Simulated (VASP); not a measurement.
**ZrO2: single point with PBE**

ZrO2:

```
CELL_PARAMETERS angstrom
0.00000 2.55794 2.55794
2.55794 0.00000 2.55794
2.55794 2.55794 0.00000
ATOMIC_POSITIONS crystal
Zr 0.00000 0.00000 0.00000
O 0.25000 0.25000 0.25000
O 0.75000 0.75000 0.75000
```

| Quantity | Value |
| --- | --- |
| Program | VASP 6.6.1 |
| Task | single point |
| Functional | PBE |
| Potentials or basis | VASP PAW PBE potentials, release 64 (Zr_sv, O) |
| Cutoff | 600 eV |
| k mesh | 8 × 8 × 8 |
| Occupations | gaussian, width 0.02 eV |
| Spin | no spin polarisation |
| Dipole correction | no |
| Further INCAR settings | ALGO = Normal; EDIFF = 1e-06; NBANDS = 19 |

```
Pressure               : 0.1 GPa
Band gap on the k mesh : 3.31 eV (least direct gap 3.74 eV)
```

Levels at points of the mesh, in eV from the valence-band top:
```tsv
k point	band 8	band 9	band 10	band 11	band 12	band 13	band 14	band 15	band 16	band 17
(0.00, 0.00, 0.00)	-5.14	-5.14	-0.53	-0.53	-0.53	3.31	3.31	6.47	9.18	9.18
(0.50, 0.00, 0.00)	-4.14	-2.50	-2.46	-1.63	-1.63	3.93	3.93	5.95	8.30	8.30
(0.50, 0.50, 0.00)	-3.12	-3.12	-1.49	-1.49	0.00	3.74	4.66	5.69	7.15	7.15
```

Wall time 45 s on 1 thread of AMD EPYC 7R43 64-Core Processor (Zen 3) (shared host), peak memory 0.14 GiB.

A k mesh can miss the band edges.
